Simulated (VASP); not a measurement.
Wanted: the native input for a VASP 6.6.1 run.

- Task: single point
- Functional: PBEsol
- Potentials or basis: VASP PAW PBE potentials, release 64 (C, Si)
- Cutoff: 520 eV
- k mesh: 1 × 1 × 1, shifted
- Occupations: fermi-dirac, width 0.05 eV
- Spin: no spin polarisation
- Dipole correction: no
- Further INCAR settings: LREAL = Auto; ALGO = Normal; EDIFF = 1e-06; NBANDS = 166; ISYM = 0

The structure of SiC31 (a cell with a defect) lies in POSCAR:

```
SiC31
1.0
    7.1076060000      0.0000000000      0.0000000000
    0.0000000000      7.1076060000      0.0000000000
    0.0000000000      0.0000000000      7.1076060000
C Si
62 2
Direct
    0.0004020000      0.9995930000      0.9997640000
    0.0030020000      0.0021900000      0.5000990000
    0.0029980000      0.4999240000      0.0023630000
    0.0011030000      0.4998850000      0.5000570000
    0.5007340000      0.0021830000      0.0023590000
    0.5006960000      0.0002900000      0.5000590000
    0.5006900000      0.4998800000      0.0004650000
    0.1261090000      0.1252980000      0.1254720000
    0.1235130000      0.1226960000      0.6251330000
    0.1235070000      0.6249600000      0.1228680000
    0.1254100000      0.6250080000      0.6251800000
    0.6257720000      0.1226910000      0.1228670000
    0.6258210000      0.1245950000      0.6251830000
    0.6258130000      0.6250050000      0.1247750000
    0.2505500000      0.2497400000      0.0006690000
    0.2448700000      0.2440520000      0.5026390000
    0.2476980000      0.7497290000      0.0019650000
    0.2457660000      0.7547390000      0.4985140000
    0.7505420000      0.2468870000      0.0019710000
    0.7555520000      0.2449530000      0.4985210000
    0.7506290000      0.7498220000      0.0009870000
    0.7689880000      0.7681810000      0.4827230000
    0.3758780000      0.3750650000      0.1242480000
    0.3575340000      0.3567120000      0.6425080000
    0.3759690000      0.8779970000      0.1232690000
    0.3709640000      0.8799290000      0.6267170000
    0.8788120000      0.3751570000      0.1232720000
    0.8807450000      0.3701500000      0.6267220000
    0.8759580000      0.8751490000      0.1245630000
    0.8816510000      0.8808410000      0.6225970000
    0.2505500000      0.0004950000      0.2499120000
    0.2477010000      0.0017900000      0.7499040000
    0.2448560000      0.5024690000      0.2442210000
    0.2457670000      0.4983380000      0.7549140000
    0.7505410000      0.0017930000      0.2470600000
    0.7506320000      0.0008110000      0.7499960000
    0.7555470000      0.4983370000      0.2451330000
    0.7689850000      0.4825510000      0.7683510000
    0.3758800000      0.1240700000      0.3752390000
    0.3759700000      0.1230950000      0.8781760000
    0.3575160000      0.6423500000      0.3568870000
    0.3709590000      0.6265430000      0.8801070000
    0.8788140000      0.1230970000      0.3753340000
    0.8759600000      0.1243920000      0.8753220000
    0.8807420000      0.6265480000      0.3703260000
    0.8816450000      0.6224240000      0.8810140000
    0.0013090000      0.2497420000      0.2499150000
    0.0026060000      0.2468860000      0.7499010000
    0.0026010000      0.7497280000      0.2470570000
    0.0016250000      0.7498220000      0.7499950000
    0.5032770000      0.2440410000      0.2442230000
    0.4991610000      0.2449520000      0.7549180000
    0.4991520000      0.7547370000      0.2451340000
    0.4833710000      0.7681610000      0.7683370000
    0.1248880000      0.3750680000      0.3752420000
    0.1239020000      0.3751570000      0.8781730000
    0.1239030000      0.8779990000      0.3753310000
    0.1252030000      0.8751490000      0.8753220000
    0.6431440000      0.3567020000      0.3568910000
    0.6273600000      0.3701460000      0.8801120000
    0.6273590000      0.8799350000      0.3703250000
    0.6232330000      0.8808270000      0.8810060000
    0.4833950000      0.4826010000      0.4827500000
    0.6431020000      0.6422690000      0.6424330000
```

The input as run:

INCAR

```
  PREC = Accurate
  ENCUT = 520
  EDIFF = 1E-6
  ISMEAR = -1
  SIGMA = 0.05
  LREAL = Auto
  LASPH = True
  NELM = 120
  ALGO = Normal
  ISIF = 2
  LWAVE = False
  LCHARG = True
  GGA = PS
  LELF = True
  LVHAR = True
  NBANDS = 166
  ISYM = 0
  GGA_COMPAT = False
```

KPOINTS

```
Automatic mesh
0
Gamma
  1 1 1
  0.25 0.25 0.25
```

Potentials or basis: VASP PAW PBE potentials, release 64 (C, Si).

Launch:

```bash
$ cat potpaw_PBE.64/C/POTCAR potpaw_PBE.64/Si/POTCAR > POTCAR
$ mpirun -np 1 vasp_std > vasp.out
```

It gave:

```json
{
 "Pressure": "24.6 GPa",
 "Largest force": "0.293 eV/Å",
 "Band gap on the k mesh": "3.87 eV"
}
```

Caveat: the PAW data sets were made with another functional, which shifts forces and pressure a little.

Run time: 6.4 min on 1 thread of Intel(R) Xeon(R) Processor (Emerald Rapids) (shared host), peak memory 0.46 GiB.
